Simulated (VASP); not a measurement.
Ag (a cell with a defect), 15 atoms in the cell. The cell holds a defect, 15 atoms: a = 7.311 Å, b = 7.311 Å, c = 7.311 Å, α = 109.47°, β = 109.47°, γ = 109.47°. 

```yaml
Program: VASP 6.6.1
Task: single point
Functional: PBE
Potentials_or_basis: VASP PAW PBE potentials, release 64 (Ag)
Cutoff: 400 eV
k_mesh: 3 × 3 × 3
Occupations: fermi-dirac, width 1 eV
Spin: no spin polarisation
Dipole_correction: no
Further_INCAR_settings: ALGO = Normal; EDIFF = 1e-06; NBANDS = 96
```

Potentials or basis: VASP PAW PBE potentials, release 64 (Ag).

The run is started by

```sh
$ cat potpaw_PBE.64/Ag/POTCAR > POTCAR
$ mpirun -np 1 vasp_std > vasp.out
```

Hardware: 1 thread of Oxide Virtual Turin-like Processor, with other jobs on the host.

**Question.** How long does it take, and how much memory?

**Answer.** Run time: 6.2 min on 1 thread of Oxide Virtual Turin-like Processor, with other jobs on the host, peak memory 0.39 GiB. Counts: scf iterations 13, k points 14.
